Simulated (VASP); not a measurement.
# HoMoN2 (Cmmm) in VASP: single point with PBE

Aim: the single point of HoMoN2 with PBE.

All numbers are computed with VASP 6.6.1; they aren't measurements. Logs are shortened: lines on timing, memory, paths and dates and some standing lists are left out, and cuts for length are marked.

## (1) The cell of the first run

It takes space group Cmmm (No. 65, orthorhombic). Conventional cell: a = 3.019 Å, b = 6.122 Å, c = 6.246 Å, α = 90.00°, β = 90.00°, γ = 90.00°. Ho (site symmetry mmm) has 4 N at 2.29 Å and 2 Ho at 3.02 Å and 2 Mo at 3.12 Å within 3.2 Å. Mo (site symmetry mmm) has 4 N at 2.06 Å within 2.7 Å. N (site symmetry mm2) has 2 Mo at 2.06 Å and 2 Ho at 2.29 Å and 1 N at 2.81 Å within 2.9 Å.

The cell was generated, and may not be a known phase.

## (2) Single point, PBE, collinear spin

File INCAR:

```
SYSTEM = HoMoN2
PREC = Accurate
ENCUT = 600
EDIFF = 1E-6
ISMEAR = 0
SIGMA = 0.15
LREAL = .FALSE.
LASPH = .TRUE.
NELM = 200
ALGO = Normal
ISIF = 2
LWAVE = .FALSE.
LCHARG = .FALSE.
ISPIN = 2
MAGMOM = 0 1 0 0
LORBIT = 11
LMAXMIX = 6
GGA = PE
NBANDS = 28
GGA_COMPAT = .FALSE.
```

File KPOINTS:

```
regular mesh
0
G
  5 5 2
  0 0 0
```

File POSCAR:

```
HoMoN2
1.0
    1.5093481256     -3.0611911809      0.0000000000
    1.5093481256      3.0611911809      0.0000000000
    0.0000000000      0.0000000000      6.2460011129
Ho Mo N
1 1 2
Direct
    0.5000000000      0.5000000000      0.5000000000
    0.5000000000      0.5000000000      0.0000000000
    0.0000000000      0.0000000000      0.7753971558
    0.0000000000      0.0000000000      0.2246028442
```

Potentials or basis: VASP PAW PBE potentials, release 64 (Ho_3, Mo_sv, N), 4f in core.

On the command line:

```sh
> cat potpaw_PBE.64/Ho_3/POTCAR potpaw_PBE.64/Mo_sv/POTCAR potpaw_PBE.64/N/POTCAR > POTCAR
> mpirun -np 1 vasp_std > vasp.out
```

OUTCAR:

```text
SYSTEM = HoMoN2
   PREC = Accurate
   ENCUT = 600
   EDIFF = 1E-6
   ISMEAR = 0
   LREAL = .FALSE.
   LASPH = .TRUE.
   NELM = 200
   ISIF = 2
   ISPIN = 2
   LORBIT = 11
   GGA = PE

 ion  position               nearest neighbor table
   1  0.500  0.500  0.500-   3 2.29   4 2.29   3 2.29   4 2.29   2 3.12   2 3.12
   2  0.500  0.500  0.000-   3 2.06   4 2.06   3 2.06   4 2.06   1 3.12   1 3.12
   3  0.000  0.000  0.775-   2 2.06   2 2.06   1 2.29   1 2.29
   4  0.000  0.000  0.225-   2 2.06   2 2.06   1 2.29   1 2.29

  LATTYP: Found a base centered orthorhombic cell.
 ALAT       =     3.0186962512
 B/A-ratio  =     2.0281544920
 C/A-ratio  =     2.0691055320

  Lattice vectors:

 A1 = (   1.5093481256,  -3.0611911809,   0.0000000000)
 A2 = (   1.5093481256,   3.0611911809,   0.0000000000)
 A3 = (   0.0000000000,   0.0000000000,   6.2460011129)

Analysis of symmetry for initial positions (statically):
=====================================================================
 Subroutine PRICEL returns:
 Original cell was already a primitive cell.

 Routine SETGRP: Setting up the symmetry group for a
 base centered orthorhombic supercell.

 Subroutine GETGRP returns: Found  8 space group operations
 (whereof  8 operations were pure point group operations)
 out of a pool of  8 trial point group operations.

The static configuration has the point symmetry D_2h.

Analysis of symmetry for dynamics (positions and initial velocities):
=====================================================================
 Subroutine PRICEL returns:
 Original cell was already a primitive cell.

 Routine SETGRP: Setting up the symmetry group for a
 base centered orthorhombic supercell.

 Subroutine GETGRP returns: Found  8 space group operations
 (whereof  8 operations were pure point group operations)
 out of a pool of  8 trial point group operations.

The dynamic configuration has the point symmetry D_2h.

Analysis of structural, dynamic, and magnetic symmetry:
=====================================================================
 Subroutine PRICEL returns:
 Original cell was already a primitive cell.

 Routine SETGRP: Setting up the symmetry group for a
 base centered orthorhombic supercell.

 Subroutine GETGRP returns: Found  8 space group operations
 (whereof  8 operations were pure point group operations)
 out of a pool of  8 trial point group operations.

The overall configuration has the point symmetry D_2h.

 Subroutine INISYM returns: Found  8 space group operations
 (whereof  8 operations are pure point group operations),
 and found     1 'primitive' translations

----------------------------------------------------------------------------------------

                                     Primitive cell

  volume of cell :      57.7181

  direct lattice vectors                    reciprocal lattice vectors
     1.509348126 -3.061191181  0.000000000     0.331268838 -0.163335111  0.000000000
     1.509348126  3.061191181  0.000000000     0.331268838  0.163335111  0.000000000
     0.000000000  0.000000000  6.246001113     0.000000000  0.000000000  0.160102437

  length of vectors
     3.413066541  3.413066541  6.246001113     0.369347264  0.369347264  0.160102437

  position of ions in fractional coordinates (direct lattice)
     0.500000000  0.500000000  0.500000000
     0.500000000  0.500000000  0.000000000
     0.000000000  0.000000000  0.775397156
     0.000000000  0.000000000  0.224602844

  ion indices of the primitive-cell ions
   primitive index   ion index
                 1           1
                 2           2
                 3           3
                 4           4

----------------------------------------------------------------------------------------

 KPOINTS: regular mesh

Automatic generation of k-mesh.
 Grid dimensions read from file:
 generate k-points for:    5    5    2

 Generating k-lattice:

  Cartesian coordinates                     Fractional coordinates (reciprocal lattice)
     0.066253768 -0.032667022  0.000000000     0.200000000  0.000000000  0.000000000
     0.066253768  0.032667022  0.000000000     0.000000000  0.200000000  0.000000000
     0.000000000  0.000000000  0.080051219     0.000000000  0.000000000  0.500000000

  Length of vectors
     0.073869453  0.073869453  0.080051219

  Shift w.r.t. Gamma in fractional coordinates (k-lattice)
     0.000000000  0.000000000  0.000000000

 Subroutine IBZKPT returns following result:
 ===========================================

 Found     18 irreducible k-points:

 Following reciprocal coordinates:
            Coordinates               Weight
  0.000000  0.000000  0.000000      1.000000
  0.200000  0.000000  0.000000      4.000000
  0.400000  0.000000  0.000000      4.000000
  0.200000  0.200000  0.000000      2.000000
  0.400000  0.200000  0.000000      4.000000
 -0.400000  0.200000  0.000000      4.000000
[... 10 lines left out ...]
  0.400000  0.400000  0.500000      2.000000
 -0.400000  0.400000  0.500000      2.000000
   k-points           NKPTS =     18   k-points in BZ     NKDIM =     18   number of bands    NBANDS=     28
   number of dos      NEDOS =    301   number of ions     NIONS =      4
   total plane-waves  NPLWV =  39200
   dimension x,y,z NGX =    28 NGY =   28 NGZ =   50
   dimension x,y,z NGXF=    56 NGYF=   56 NGZF=  100
   ions per type =               1   1   2
   NGX,Y,Z   is equivalent  to a cutoff of  13.64, 13.64, 13.31 a.u.
   NGXF,Y,Z  is equivalent  to a cutoff of  27.28, 27.28, 26.62 a.u.
 SYSTEM =  HoMoN2
   PREC   = accura    normal or accurate (medium, high low for compatibility)
   ISTART =      0    job   : 0-new  1-cont  2-samecut
   ICHARG =      2    charge: 1-file 2-atom 10-const
   ISPIN  =      2    spin polarized calculation?
   LNONCOLLINEAR =      F non collinear calculations
   LSORBIT =      F    spin-orbit coupling
   LASPH  =      T    aspherical Exc in radial PAW
   ENCUT  =  600.0 eV  44.10 Ry    6.64 a.u.   6.82  6.82 12.47*2*pi/ulx,y,z
   NELM   =    200;   NELMIN=  2; NELMDL= -5     # of ELM steps
   EDIFF  = 0.1E-05   stopping-criterion for ELM
   LREAL  =      F    real-space projection
   EDIFFG = 0.1E-04   stopping-criterion for IOM
   NSW    =      0    number of steps for IOM
   IBRION =     -1    ionic relax: 0-MD 1-quasi-New 2-CG
   NFREE  =      0    steps in history (QN), initial steepest desc. (CG)
   ISIF   =      2    stress and relaxation
   ISYM   =      2    0-nonsym 1-usesym 2-fastsym
   POTIM  = 0.5000    time-step for ionic-motion
   TEBEG  =    0.0;   TEEND  =   0.0 temperature during run
   PSTRESS=    0.0 pullay stress
   NELECT =      33.0000    total number of electrons
   NUPDOWN=      -1.0000    fix difference up-down
   EMIN   =  10.00;   EMAX   =-10.00  energy-range for DOS
   EFERMI =   0.00;   METHOD = LEGACY
   ISMEAR =     0;   SIGMA  =   0.15  broadening in eV -4-tet -1-fermi 0-gaus
   EFERMI_NEDOS =   21; number of points for ismear=-14 and -15
   IALGO  =     38    algorithm
   IMIX   =      4    mixing-type and parameters
     AMIX     =   0.40;   BMIX     =  1.00
     AMIX_MAG =   1.60;   BMIX_MAG =  1.00
  volume/ion in A,a.u.               =      14.43        97.38
  Fermi-wavevector in a.u.,A,eV,Ry     =   1.358758  2.567681 25.119399  1.846224
  Thomas-Fermi vector in A             =   2.485564
   LORBIT       =     11    0 simple, 1 ext, 2 COOP (PROOUT), +10 PAW based schemes
   GGA     = PE    functional components
   LHFCALC =     F    Hartree Fock is set to
   AEXX    =    0.0000 exact exchange contribution
   IVDW    =     0    specifies the selected vdW correction
   LEPSILON=     F    determine dielectric tensor
   LRPA    =     F    only Hartree local field effects (RPA)
 spin polarized calculation
 Gauss-broadening in eV      SIGMA  =   0.15
  energy-cutoff  :      600.00
  volume of cell :       57.72
 maximum number of plane-waves:      1940
   NGX = 13   NGY = 13   NGZ = 25

 number of electron      33.0000000 magnetization       0.0006716

 number of electron      33.0000000 magnetization      -0.0030901

 Free energy of the ion-electron system (eV)
  ---------------------------------------------------
  ext. energy  EPLUGINS =         0.00000000
  ---------------------------------------------------
  free energy    TOTEN  =       -33.50899050 eV

  energy without entropy =      -33.47987453  energy(sigma->0) =      -33.49443251

 E-fermi :   6.4707     XC(G=0): -11.4920

 val. band max:        6.3308013515   @ k =  -0.4000   0.2000   0.5000
 cond. band min:       6.4796863659   @ k =   0.0000   0.0000   0.5000
 fundamental gap:      0.1488850144
 Fermi energy:         6.4706927462

 spin component 1

 k-point     1 :       0.0000    0.0000    0.0000
  band No.  band energies     occupation
      1     -55.4325      1.00000
      2     -29.5471      1.00000
      3     -29.4456      1.00000
      4     -29.3047      1.00000
      5     -17.1403      1.00000
      6     -16.6340      1.00000
[... 20 lines left out ...]
     27      17.0204      0.00000
     28      18.2050      0.00000

 k-point     2 :       0.2000    0.0000    0.0000
  band No.  band energies     occupation
      1     -55.4169      1.00000
      2     -29.6172      1.00000
      3     -29.5135      1.00000
      4     -29.3165      1.00000
      5     -16.9892      1.00000
      6     -16.8034      1.00000
[... 20 lines left out ...]
     27      16.2724      0.00000
     28      17.0681      0.00000

 k-point     3 :       0.4000    0.0000    0.0000
  band No.  band energies     occupation
      1     -55.3916      1.00000
      2     -29.8862      1.00000
      3     -29.4587      1.00000
      4     -29.3346      1.00000
      5     -17.6399      1.00000
      6     -16.7691      1.00000
[... 429 lines left out ...]
      2     -29.6334      1.00000
      3     -29.4942      1.00000
      4     -29.4303      1.00000
      5     -17.2557      1.00000
      6     -16.9251      1.00000
[... 20 lines left out ...]
     27      15.5185      0.00000
     28      17.7748      0.00000

 k-point    18 :      -0.4000    0.4000    0.5000
  band No.  band energies     occupation
      1     -55.4213      1.00000
      2     -29.5239      1.00000
      3     -29.4673      1.00000
      4     -29.4444      1.00000
      5     -17.3150      1.00000
      6     -17.0647      1.00000
[... 20 lines left out ...]
     27      14.7847      0.00000
     28      17.8577      0.00000
 Fermi energy:         6.4706927462

 spin component 2

 k-point     1 :       0.0000    0.0000    0.0000
  band No.  band energies     occupation
      1     -55.4343      1.00000
      2     -29.5482      1.00000
      3     -29.4483      1.00000
      4     -29.3071      1.00000
      5     -17.1403      1.00000
      6     -16.6339      1.00000
[... 20 lines left out ...]
     27      17.0202      0.00000
     28      18.2058      0.00000

 k-point     2 :       0.2000    0.0000    0.0000
  band No.  band energies     occupation
      1     -55.4187      1.00000
      2     -29.6198      1.00000
      3     -29.5146      1.00000
      4     -29.3189      1.00000
      5     -16.9892      1.00000
      6     -16.8034      1.00000
[... 20 lines left out ...]
     27      16.2722      0.00000
     28      17.0676      0.00000

 k-point     3 :       0.4000    0.0000    0.0000
  band No.  band energies     occupation
      1     -55.3934      1.00000
      2     -29.8888      1.00000
      3     -29.4598      1.00000
      4     -29.3370      1.00000
      5     -17.6400      1.00000
      6     -16.7691      1.00000
[... 430 lines left out ...]
      3     -29.4953      1.00000
      4     -29.4327      1.00000
      5     -17.2557      1.00000
      6     -16.9251      1.00000
[... 20 lines left out ...]
     27      15.5186      0.00000
     28      17.7744      0.00000

 k-point    18 :      -0.4000    0.4000    0.5000
  band No.  band energies     occupation
      1     -55.4232      1.00000
      2     -29.5250      1.00000
      3     -29.4699      1.00000
      4     -29.4468      1.00000
      5     -17.3149      1.00000
      6     -17.0647      1.00000
[... 20 lines left out ...]
     27      14.7846      0.00000
     28      17.9210      0.00000

------------------------ aborting loop because EDIFF is reached ----------------------------------------

  FORCE on cell =-STRESS in cart. coord.  units (eV):
  Direction    XX          YY          ZZ          XY          YZ          ZX
  --------------------------------------------------------------------------------------
  -------------------------------------------------------------------------------------
  Total        0.2513092     -0.0690475      0.5391437      0.0000000      0.0000000      0.0000000
  in kB        6.9760079     -1.9166663     14.9659119      0.0000000      0.0000000      0.0000000
  external PRESSURE =       6.6750845 kB  Pullay stress =       0.0000000 kB

 VOLUME and BASIS-vectors are now :
 -----------------------------------------------------------------------------
  energy-cutoff  :      600.00
  volume of cell :       57.72
      direct lattice vectors                 reciprocal lattice vectors
     1.509348126 -3.061191181  0.000000000     0.331268838 -0.163335111  0.000000000
     1.509348126  3.061191181  0.000000000     0.331268838  0.163335111  0.000000000
     0.000000000  0.000000000  6.246001113     0.000000000  0.000000000  0.160102437

 POSITION                                       TOTAL-FORCE (eV/Angst)
 -----------------------------------------------------------------------------------
      1.50935      0.00000      3.12300        -0.000000      0.000000     -0.000000
      1.50935      0.00000      0.00000        -0.000000     -0.000000     -0.000000
      0.00000      0.00000      4.84313         0.000000      0.000000      0.111962
      0.00000      0.00000      1.40287        -0.000000      0.000000     -0.111962
 -----------------------------------------------------------------------------------
    total drift:                                0.000000      0.000000     -0.000000

  FREE ENERGIE OF THE ION-ELECTRON SYSTEM (eV)
  ---------------------------------------------------
  free  energy   TOTEN  =       -33.5089904982 eV

  energy  without entropy=      -33.4798745257  energy(sigma->0) =      -33.49443251

 total charge

# of ion       s       p       d       tot
------------------------------------------
    1        0.420   6.924   1.590   8.934
    2        2.298   6.216   3.774  12.289
    3        1.273   2.397   0.000   3.671
    4        1.273   2.397   0.000   3.671
--------------------------------------------------
tot          5.265  17.935   5.364  28.564

 magnetization (x)

# of ion       s       p       d       tot
------------------------------------------
    1        0.000   0.000  -0.000  -0.000
    2       -0.000  -0.000  -0.002  -0.002
    3        0.000   0.000   0.000   0.000
    4        0.000   0.000   0.000   0.000
--------------------------------------------------
tot         -0.000   0.000  -0.002  -0.002
```

Run time: 38 s. Hardware: 1 thread of Intel Xeon 6975P-C (Granite Rapids), shared host; peak memory 0.25 GiB.

Results:

| Item | Value |
| --- | --- |
| Free energy | -33.5090 eV |
| Pressure | 0.7 GPa |
| Largest force | 0.112 eV/Å |
| Net moment | 0.00 μB per cell |
| Valence electrons inside the program's atomic spheres | Ho 8.93; Mo 12.29; N 3.67 |

Forces on the atoms (eV/Å):
```
Ho   0.000  0.000  0.000
Mo   0.000  0.000  0.000
N    0.000  0.000  0.112
N    0.000  0.000 -0.112
```

Stress tensor (GPa, compression positive):
```
 0.70  0.00  0.00
 0.00 -0.19  0.00
 0.00  0.00  1.50
```

Levels at points of the mesh, in eV from the Fermi level:
Spin up:
| k point | band 12 | band 13 | band 14 | band 15 | band 16 | band 17 | band 18 | band 19 | band 20 | band 21 |
| --- | --- | --- | --- | --- | --- | --- | --- | --- | --- | --- |
| (0.00, 0.00, 0.00) | -3.03 | -2.86 | -2.06 | -1.76 | -1.68 | -1.46 | -0.56 | -0.40 | 1.84 | 3.70 |
| (0.00, 0.00, 0.50) | -4.23 | -2.81 | -2.65 | -2.52 | -1.98 | -0.88 | -0.39 | 0.01 | 1.82 | 1.85 |
Spin down:
| k point | band 12 | band 13 | band 14 | band 15 | band 16 | band 17 | band 18 | band 19 | band 20 | band 21 |
| --- | --- | --- | --- | --- | --- | --- | --- | --- | --- | --- |
| (0.00, 0.00, 0.00) | -3.03 | -2.86 | -2.06 | -1.76 | -1.68 | -1.46 | -0.56 | -0.40 | 1.84 | 3.70 |
| (0.00, 0.00, 0.50) | -4.23 | -2.81 | -2.65 | -2.52 | -1.98 | -0.88 | -0.39 | 0.01 | 1.82 | 1.85 |

Caveat: the k points lie up to 0.50 Å⁻¹ apart; the magnetic or orbital state may not be the lowest; the moments typed at the start vanished in this run; spin-orbit coupling is left out, which moves the levels of the heavy elements; the 4f electrons are frozen in the core, so they carry no moment and show no levels. With open d or f shells a metallic result of PBE can be an artefact of self-interaction; +U or a hybrid may open a gap.
